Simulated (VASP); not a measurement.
# BaZrO3 (Pm-3m) in VASP: notebook

Runs on BaZrO3. Level: r2SCAN. Tasks: single point.

Program: VASP 6.6.1. These are calculated values, not measurements. Logs are shortened: lines on timing, memory, paths and dates and some standing lists are left out, and cuts for length are marked.

## Step 1: The cell of the first run

The structure is cubic, space group Pm-3m (No. 221). Conventional cell: a = 4.205 Å, b = 4.205 Å, c = 4.205 Å, α = 90.00°, β = 90.00°, γ = 90.00°. Within 3.9 Å of Ba (site symmetry m-3m) lie 12 O at 2.97 Å and 8 Zr at 3.64 Å. Within 2.8 Å of Zr (site symmetry m-3m) lie 6 O at 2.10 Å. Within 2.8 Å of O (site symmetry 4/mmm) lie 2 Zr at 2.10 Å.

## Step 2: Single point, r2SCAN

Contents of POSCAR:

```
BaZrO3
1.0
    4.2053517899      0.0000000000      0.0000000000
    0.0000000000      4.2053517899      0.0000000000
    0.0000000000      0.0000000000      4.2053517899
Ba Zr O
1 1 3
Direct
    0.0000000000      0.0000000000      0.0000000000
    0.5000000000      0.5000000000      0.5000000000
    0.0000000000      0.5000000000      0.5000000000
    0.5000000000      0.0000000000      0.5000000000
    0.5000000000      0.5000000000      0.0000000000
```

Contents of INCAR.step1:

```
SYSTEM = BaZrO3
ALGO     = Normal         ! electronic algorithm
EDIFF    = 1E-5           ! SCF threshold, eV
ENCUT    = 1480           ! plane-wave cutoff, eV
GGA      = PE             ! functional
GGA_COMPAT= .False.      
ISMEAR   = 0              ! smearing method
LASPH    = .True.         ! aspherical terms in the spheres
LCHARG   = .False.        ! write CHGCAR
LREAL    = .False.        ! projectors in reciprocal space
LWAVE    = .True.         ! write WAVECAR
NBANDS   = 28             ! bands
NELM     = 120            ! most SCF steps
PREC     = Accurate       ! precision mode
SIGMA    = 0.01           ! smearing width, eV
```

Contents of INCAR.step2:

```
SYSTEM = BaZrO3
ALGO     = Normal         ! electronic algorithm
EDIFF    = 1E-6           ! SCF threshold, eV
ENCUT    = 1480           ! plane-wave cutoff, eV
GGA_COMPAT= .False.      
ISIF     = 2              ! what is computed and relaxed
ISMEAR   = 0              ! smearing method
ISTART   = 1            
LASPH    = .True.         ! aspherical terms in the spheres
LCHARG   = .False.        ! write CHGCAR
LMIXTAU  = .True.       
LREAL    = .False.        ! projectors in reciprocal space
LWAVE    = .False.        ! write WAVECAR
METAGGA  = R2SCAN         ! meta-GGA
NBANDS   = 28             ! bands
NELM     = 120            ! most SCF steps
PREC     = Accurate       ! precision mode
SIGMA    = 0.01           ! smearing width, eV
```

Contents of KPOINTS:

```
k-points
0
Gamma
  6 6 6
  0 0 0
```

Potentials or basis: VASP PAW PBE potentials, release 64 (Ba_sv, Zr_sv, O_h).

Run with:

```sh
$ cat potpaw_PBE.64/Ba_sv/POTCAR potpaw_PBE.64/Zr_sv/POTCAR potpaw_PBE.64/O_h/POTCAR > POTCAR
$ cp INCAR.step1 INCAR
$ mpirun -np 1 vasp_std > vasp.out
$ cp INCAR.step2 INCAR
$ mpirun -np 1 vasp_std > vasp.out
```

OUTCAR:

```text
SYSTEM = BaZrO3
   EDIFF = 1E-6
   ENCUT = 1480
   ISIF = 2
   ISMEAR = 0
   ISTART = 1
   LASPH = .True.
   LREAL = .False.
   METAGGA = R2SCAN
   NELM = 120
   PREC = Accurate

 ion  position               nearest neighbor table
   1  0.000  0.000  0.000-   3 2.97   4 2.97   5 2.97   3 2.97   4 2.97   3 2.97   5 2.97   3 2.97
                             4 2.97   5 2.97   4 2.97   5 2.97   2 3.64   2 3.64   2 3.64   2 3.64
   2  0.500  0.500  0.500-   3 2.10   4 2.10   5 2.10   5 2.10   4 2.10   3 2.10   1 3.64   1 3.64
                             1 3.64   1 3.64   1 3.64   1 3.64   1 3.64   1 3.64
   3  0.000  0.500  0.500-   2 2.10   2 2.10   1 2.97   1 2.97   1 2.97   1 2.97
   4  0.500  0.000  0.500-   2 2.10   2 2.10   1 2.97   1 2.97   1 2.97   1 2.97
   5  0.500  0.500  0.000-   2 2.10   2 2.10   1 2.97   1 2.97   1 2.97   1 2.97

  LATTYP: Found a simple cubic cell.
 ALAT       =     4.2053517899

  Lattice vectors:

 A1 = (   4.2053517899,   0.0000000000,   0.0000000000)
 A2 = (   0.0000000000,   4.2053517899,   0.0000000000)
 A3 = (   0.0000000000,   0.0000000000,   4.2053517899)

Analysis of symmetry for initial positions (statically):
=====================================================================
 Subroutine PRICEL returns:
 Original cell was already a primitive cell.

 Routine SETGRP: Setting up the symmetry group for a
 simple cubic supercell.

 Subroutine GETGRP returns: Found 48 space group operations
 (whereof 48 operations were pure point group operations)
 out of a pool of 48 trial point group operations.

The static configuration has the point symmetry O_h .

Analysis of symmetry for dynamics (positions and initial velocities):
=====================================================================
 Subroutine PRICEL returns:
 Original cell was already a primitive cell.

 Routine SETGRP: Setting up the symmetry group for a
 simple cubic supercell.

 Subroutine GETGRP returns: Found 48 space group operations
 (whereof 48 operations were pure point group operations)
 out of a pool of 48 trial point group operations.

The dynamic configuration has the point symmetry O_h .

 Subroutine INISYM returns: Found 48 space group operations
 (whereof 48 operations are pure point group operations),
 and found     1 'primitive' translations

----------------------------------------------------------------------------------------

                                     Primitive cell

  volume of cell :      74.3716

  direct lattice vectors                    reciprocal lattice vectors
     4.205351790  0.000000000  0.000000000     0.237792235  0.000000000  0.000000000
     0.000000000  4.205351790  0.000000000     0.000000000  0.237792235  0.000000000
     0.000000000  0.000000000  4.205351790     0.000000000  0.000000000  0.237792235

  length of vectors
     4.205351790  4.205351790  4.205351790     0.237792235  0.237792235  0.237792235

  position of ions in fractional coordinates (direct lattice)
     0.000000000  0.000000000  0.000000000
     0.500000000  0.500000000  0.500000000
     0.000000000  0.500000000  0.500000000
     0.500000000  0.000000000  0.500000000
     0.500000000  0.500000000  0.000000000

  ion indices of the primitive-cell ions
   primitive index   ion index
                 1           1
                 2           2
                 3           3
                 4           4
                 5           5

----------------------------------------------------------------------------------------

 KPOINTS: k-points

Automatic generation of k-mesh.
 Grid dimensions read from file:
 generate k-points for:    6    6    6

 Generating k-lattice:

  Cartesian coordinates                     Fractional coordinates (reciprocal lattice)
     0.039632039  0.000000000  0.000000000     0.166666667  0.000000000  0.000000000
     0.000000000  0.039632039  0.000000000     0.000000000  0.166666667  0.000000000
     0.000000000  0.000000000  0.039632039     0.000000000  0.000000000  0.166666667

  Length of vectors
     0.039632039  0.039632039  0.039632039

  Shift w.r.t. Gamma in fractional coordinates (k-lattice)
     0.000000000  0.000000000  0.000000000

 Subroutine IBZKPT returns following result:
 ===========================================

 Found     20 irreducible k-points:

 Following reciprocal coordinates:
            Coordinates               Weight
  0.000000  0.000000  0.000000      1.000000
  0.166667  0.000000  0.000000      6.000000
  0.333333  0.000000  0.000000      6.000000
  0.500000  0.000000  0.000000      3.000000
  0.166667  0.166667  0.000000     12.000000
  0.333333  0.166667  0.000000     24.000000
[... 12 lines left out ...]
  0.500000  0.500000  0.333333      6.000000
  0.500000  0.500000  0.500000      1.000000
   k-points           NKPTS =     20   k-points in BZ     NKDIM =     20   number of bands    NBANDS=     28
   number of dos      NEDOS =    301   number of ions     NIONS =      5
   total plane-waves  NPLWV = 157464
   dimension x,y,z NGX =    54 NGY =   54 NGZ =   54
   dimension x,y,z NGXF=   108 NGYF=  108 NGZF=  108
   ions per type =               1   1   3
   NGX,Y,Z   is equivalent  to a cutoff of  21.35, 21.35, 21.35 a.u.
   NGXF,Y,Z  is equivalent  to a cutoff of  42.69, 42.69, 42.69 a.u.
 SYSTEM =  BaZrO3
   PREC   = accura    normal or accurate (medium, high low for compatibility)
   ISTART =      1    job   : 0-new  1-cont  2-samecut
   ICHARG =      0    charge: 1-file 2-atom 10-const
   ISPIN  =      1    spin polarized calculation?
   LNONCOLLINEAR =      F non collinear calculations
   LSORBIT =      F    spin-orbit coupling
   LASPH  =      T    aspherical Exc in radial PAW
   ENCUT  = 1480.0 eV 108.78 Ry   10.43 a.u.  13.19 13.19 13.19*2*pi/ulx,y,z
   NELM   =    120;   NELMIN=  2; NELMDL=  0     # of ELM steps
   EDIFF  = 0.1E-05   stopping-criterion for ELM
   LREAL  =      F    real-space projection
   EDIFFG = 0.1E-04   stopping-criterion for IOM
   NSW    =      0    number of steps for IOM
   IBRION =     -1    ionic relax: 0-MD 1-quasi-New 2-CG
   NFREE  =      0    steps in history (QN), initial steepest desc. (CG)
   ISIF   =      2    stress and relaxation
   ISYM   =      2    0-nonsym 1-usesym 2-fastsym
   POTIM  = 0.5000    time-step for ionic-motion
   TEBEG  =    0.0;   TEEND  =   0.0 temperature during run
   PSTRESS=    0.0 pullay stress
   NELECT =      40.0000    total number of electrons
   NUPDOWN=      -1.0000    fix difference up-down
   EMIN   =  10.00;   EMAX   =-10.00  energy-range for DOS
   EFERMI =   0.00;   METHOD = LEGACY
   ISMEAR =     0;   SIGMA  =   0.01  broadening in eV -4-tet -1-fermi 0-gaus
   EFERMI_NEDOS =   21; number of points for ismear=-14 and -15
   IALGO  =     38    algorithm
   IMIX   =      4    mixing-type and parameters
     AMIX     =   0.40;   BMIX     =  1.00
     AMIX_MAG =   1.60;   BMIX_MAG =  1.00
  volume/ion in A,a.u.               =      14.87       100.38
  Fermi-wavevector in a.u.,A,eV,Ry     =   1.331351  2.515888 24.116257  1.772495
  Thomas-Fermi vector in A             =   2.460368
   LORBIT       =      0    0 simple, 1 ext, 2 COOP (PROOUT), +10 PAW based schemes
   METAGGA = R2SCAN    functional components
   LHFCALC =     F    Hartree Fock is set to
   AEXX    =    0.0000 exact exchange contribution
   IVDW    =     0    specifies the selected vdW correction
   LEPSILON=     F    determine dielectric tensor
   LRPA    =     F    only Hartree local field effects (RPA)
 non-spin polarized calculation
 Gauss-broadening in eV      SIGMA  =   0.01
  energy-cutoff  :     1480.00
  volume of cell :       74.37
 maximum number of plane-waves:      9771
 NGX is ok and might be reduce to    54
   NGX = 27   NGY = 27   NGZ = 27

 number of electron      39.9999996 magnetization

 Free energy of the ion-electron system (eV)
  ---------------------------------------------------
  ext. energy  EPLUGINS =         0.00000000
  ---------------------------------------------------
  free energy    TOTEN  =       -85.14218835 eV

  energy without entropy =      -85.14218835  energy(sigma->0) =      -85.14218835

 E-fermi :   3.8643     XC(G=0): -11.3396

 val. band max:        3.7163152452   @ k =   0.5000   0.5000   0.5000
 cond. band min:       7.4063088483   @ k =   0.0000   0.0000   0.0000
 fundamental gap:      3.6899936032
 Fermi energy:         3.8642895772

 k-point     1 :       0.0000    0.0000    0.0000
  band No.  band energies     occupation
      1     -44.8533      2.00000
      2     -22.3078      2.00000
      3     -22.2822      2.00000
      4     -22.2822      2.00000
      5     -22.2822      2.00000
      6     -13.6035      2.00000
[... 20 lines left out ...]
     27      11.5943      0.00000
     28      11.5943      0.00000

 k-point     2 :       0.1667    0.0000    0.0000
  band No.  band energies     occupation
      1     -44.8524      2.00000
      2     -22.4428      2.00000
      3     -22.2805      2.00000
      4     -22.2805      2.00000
      5     -22.2020      2.00000
      6     -13.6072      2.00000
[... 20 lines left out ...]
     27      11.5957      0.00000
     28      12.4781      0.00000

 k-point     3 :       0.3333    0.0000    0.0000
  band No.  band energies     occupation
      1     -44.8506      2.00000
      2     -22.6012      2.00000
      3     -22.2772      2.00000
      4     -22.2772      2.00000
      5     -22.1471      2.00000
      6     -13.7031      2.00000
[... 20 lines left out ...]
     27      11.9186      0.00000
     28      12.2618      0.00000

 k-point     4 :       0.5000    0.0000    0.0000
  band No.  band energies     occupation
      1     -44.8497      2.00000
      2     -22.6704      2.00000
      3     -22.2755      2.00000
      4     -22.2755      2.00000
      5     -22.1268      2.00000
      6     -13.7574      2.00000
[... 20 lines left out ...]
     27      11.6361      0.00000
     28      12.8545      0.00000

 k-point     5 :       0.1667    0.1667    0.0000
  band No.  band energies     occupation
      1     -44.8515      2.00000
      2     -22.4623      2.00000
      3     -22.3516      2.00000
      4     -22.2789      2.00000
      5     -22.1670      2.00000
      6     -13.5572      2.00000
[... 20 lines left out ...]
     27      12.0637      0.00000
     28      12.4291      0.00000

 k-point     6 :       0.3333    0.1667    0.0000
  band No.  band energies     occupation
      1     -44.8497      2.00000
      2     -22.5794      2.00000
      3     -22.3589      2.00000
      4     -22.2756      2.00000
      5     -22.1477      2.00000
      6     -13.5954      2.00000
[... 339 lines left out ...]
      5     -22.1801      2.00000
      6     -12.8165      2.00000
[... 20 lines left out ...]
     27      12.5637      0.00000
     28      12.5637      0.00000

 k-point    18 :       0.5000    0.3333    0.3333
  band No.  band energies     occupation
      1     -44.8445      2.00000
      2     -22.5530      2.00000
      3     -22.4783      2.00000
      4     -22.4763      2.00000
      5     -22.1869      2.00000
      6     -12.7647      2.00000
[... 20 lines left out ...]
     27      12.5178      0.00000
     28      13.2089      0.00000

 k-point    19 :       0.5000    0.5000    0.3333
  band No.  band energies     occupation
      1     -44.8436      2.00000
      2     -22.5421      2.00000
      3     -22.5421      2.00000
      4     -22.4751      2.00000
      5     -22.1873      2.00000
      6     -12.6817      2.00000
[... 20 lines left out ...]
     27      12.7827      0.00000
     28      13.5230      0.00000

 k-point    20 :       0.5000    0.5000    0.5000
  band No.  band energies     occupation
      1     -44.8427      2.00000
      2     -22.5397      2.00000
      3     -22.5397      2.00000
      4     -22.5397      2.00000
      5     -22.1785      2.00000
      6     -12.3989      2.00000
[... 20 lines left out ...]
     27      13.4011      0.00000
     28      13.4011      0.00000

------------------------ aborting loop because EDIFF is reached ----------------------------------------

  FORCE on cell =-STRESS in cart. coord.  units (eV):
  Direction    XX          YY          ZZ          XY          YZ          ZX
  --------------------------------------------------------------------------------------
  -------------------------------------------------------------------------------------
  Total        0.4026885      0.4026885      0.4026885      0.0000000      0.0000000     -0.0000000
  in kB        8.6750664      8.6750664      8.6750664      0.0000000      0.0000000     -0.0000000
  external PRESSURE =       8.6750664 kB  Pullay stress =       0.0000000 kB

 VOLUME and BASIS-vectors are now :
 -----------------------------------------------------------------------------
  energy-cutoff  :     1480.00
  volume of cell :       74.37
      direct lattice vectors                 reciprocal lattice vectors
     4.205351790  0.000000000  0.000000000     0.237792235  0.000000000  0.000000000
     0.000000000  4.205351790  0.000000000     0.000000000  0.237792235  0.000000000
     0.000000000  0.000000000  4.205351790     0.000000000  0.000000000  0.237792235

 POSITION                                       TOTAL-FORCE (eV/Angst)
 -----------------------------------------------------------------------------------
      0.00000      0.00000      0.00000         0.000000      0.000000      0.000000
      2.10268      2.10268      2.10268         0.000000      0.000000      0.000000
      0.00000      2.10268      2.10268         0.000000      0.000000      0.000000
      2.10268      0.00000      2.10268         0.000000      0.000000      0.000000
      2.10268      2.10268      0.00000         0.000000      0.000000      0.000000
 -----------------------------------------------------------------------------------
    total drift:                                0.000000      0.000000      0.000000

  FREE ENERGIE OF THE ION-ELECTRON SYSTEM (eV)
  ---------------------------------------------------
  free  energy   TOTEN  =       -85.1421883500 eV

  energy  without entropy=      -85.1421883500  energy(sigma->0) =      -85.14218835
```

It took 7.8 min on 1 thread of AMD EPYC 9R45 (Zen 5), shared host; peak memory 0.54 GiB.

Results:

* Free energy: -85.1422 eV
* Pressure: 0.9 GPa
* Band gap on the k mesh: 3.69 eV (least direct gap 3.94 eV)

Caveat: the PAW data sets were made with another functional, which shifts forces and pressure a little; spin-orbit coupling is left out, which moves the levels of the heavy elements.

## Step 3: Single point, r2SCAN (14.43 Å³/atom)

This run uses another cell than the first one, of 14.43 Å³/atom.

Edit POSCAR of step 2 so:

```diff
@@ -2,5 +2,5 @@
 1.0
-    4.2053517899      0.0000000000      0.0000000000
-    0.0000000000      4.2053517899      0.0000000000
-    0.0000000000      0.0000000000      4.2053517899
+    4.1628705846      0.0000000000      0.0000000000
+    0.0000000000      4.1628705846      0.0000000000
+    0.0000000000      0.0000000000      4.1628705846
 Ba Zr O
```

Contents of INCAR.step1:

```
SYSTEM = BaZrO3
  PREC = Accurate
  ENCUT = 1480
  ISMEAR = 0
  SIGMA = 0.01
  LREAL = .FALSE.
  LASPH = .TRUE.
  NELM = 120
  NBANDS = 28
  GGA = PE
  ALGO = Normal
  EDIFF = 1E-5
  LWAVE = .TRUE.
  LCHARG = .FALSE.
  GGA_COMPAT = .FALSE.
```

Contents of INCAR.step2:

```
SYSTEM = BaZrO3
  PREC = Accurate
  ENCUT = 1480
  EDIFF = 1E-6
  ISMEAR = 0
  SIGMA = 0.01
  LREAL = .FALSE.
  LASPH = .TRUE.
  NELM = 120
  ALGO = Normal
  ISIF = 2
  LWAVE = .FALSE.
  LCHARG = .TRUE.
  METAGGA = R2SCAN
  LMIXTAU = .TRUE.
  LELF = .TRUE.
  LVHAR = .TRUE.
  NBANDS = 28
  ISTART = 1
  GGA_COMPAT = .FALSE.
```

Contents of KPOINTS:

```
Automatic mesh
0
G
  6 6 6
  0 0 0
```

Potentials or basis: VASP PAW PBE potentials, release 64 (Ba_sv, Zr_sv, O_h).

Run with:

```sh
$ cat potpaw_PBE.64/Ba_sv/POTCAR potpaw_PBE.64/Zr_sv/POTCAR potpaw_PBE.64/O_h/POTCAR > POTCAR
$ cp INCAR.step1 INCAR
$ mpirun -np 1 vasp_std > vasp.out
$ cp INCAR.step2 INCAR
$ mpirun -np 1 vasp_std > vasp.out
```

Run time: 14 min. Hardware: 1 thread of Intel Xeon Platinum 8259CL at 2.50GHz (Skylake/Cascade Lake), shared host; peak memory 0.57 GiB.

Results (log left out):

* Free energy: -85.0908 eV
* Pressure: 6.3 GPa
* Band gap on the k mesh: 3.77 eV (least direct gap 3.98 eV)

Levels at points of the mesh, in eV from the valence-band top:
```csv
k point,band 16,band 17,band 18,band 19,band 20,band 21,band 22,band 23,band 24,band 25
"(0.00, 0.00, 0.00)",-1.04,-1.04,-0.21,-0.21,-0.21,3.77,3.77,3.77,5.21,5.21
"(0.50, 0.00, 0.00)",-1.75,-1.75,-1.74,-0.44,-0.44,4.23,6.38,6.38,7.06,7.42
"(0.50, 0.50, 0.00)",-2.45,-0.94,-0.94,-0.76,-0.08,6.34,6.34,7.12,7.28,8.45
"(0.50, 0.50, 0.50)",-2.56,-2.56,0.00,0.00,0.00,6.72,6.72,6.72,7.74,7.74
```

Caveat: the cell stands under pressure; the PAW data sets were made with another functional, which shifts forces and pressure a little; spin-orbit coupling is left out, which moves the levels of the heavy elements.
